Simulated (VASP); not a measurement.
Runs of VASP 6.6.1 on TaC. The structure is that of space group Fm-3m (No. 225), or close to it. The cells are those of the table. 

| task | level | potentials or basis | cell | k mesh | cutoff (eV) | smearing | gap on the mesh (eV) | pressure (GPa) |
| --- | --- | --- | --- | --- | --- | --- | --- | --- |
| single point | LDA | VASP PAW LDA potentials, release 64 (Ta_sv_GW, C) | a = 3.185 Å, angles 60.0°, 2 atoms | 10 × 10 × 10 | 700 | fermi-dirac 0.05 eV | none | (a) |
| electric field gradients | PBE | VASP PAW PBE potentials, release 64 (Ta_pv, C) | a = 3.144 Å, angles 60.0°, 2 atoms | 10 × 10 × 10 | 520 | fermi-dirac 0.05 eV | none | 7.3 |
| single point | PBE | VASP PAW PBE potentials, release 64 (Ta_pv, C) | a = 3.144 Å, angles 60.0°, 2 atoms | 6 × 6 × 6 | 600 | fermi-dirac 0.03 eV | none | 7.1 |
| single point | PBE | VASP PAW PBE potentials, release 64 (Ta_pv, C) | a = 3.144 Å, angles 60.0°, 2 atoms | 10 × 10 × 10 | 600 | fermi-dirac 0.05 eV | none | 7.3 |

Alike in all rows: no spin polarisation.

Problem. Estimate the missing entries.

Solution. (a) -18.6.

Caveats: some runs use coarse meshes; spin-orbit coupling is left out, which moves the levels of the heavy elements; the cell stands under pressure (at least some runs); the cell stands under tension (at least some runs).

A k mesh can miss the band edges, and the runs leave out spin-orbit coupling on Ta.

A gap of «none» marks levels without a gap at the run's occupations.

The runs don't all hold the same shells in valence.

Run times: 4 timed runs behind this (inputs of 2 atoms) took 22 to 49 s of wall time each, on one MPI rank of AMD EPYC 7R13 (Zen 3) or AMD EPYC 7R43 (Zen 3). Of these: LDA single point, 22 s; PBE single point (2 runs), 22 to 49 s each. Launch command: `mpirun -np 1 vasp_std > vasp.out`. The times give a sense of scale, and aren't a controlled comparison. The hosts were shared with other jobs.
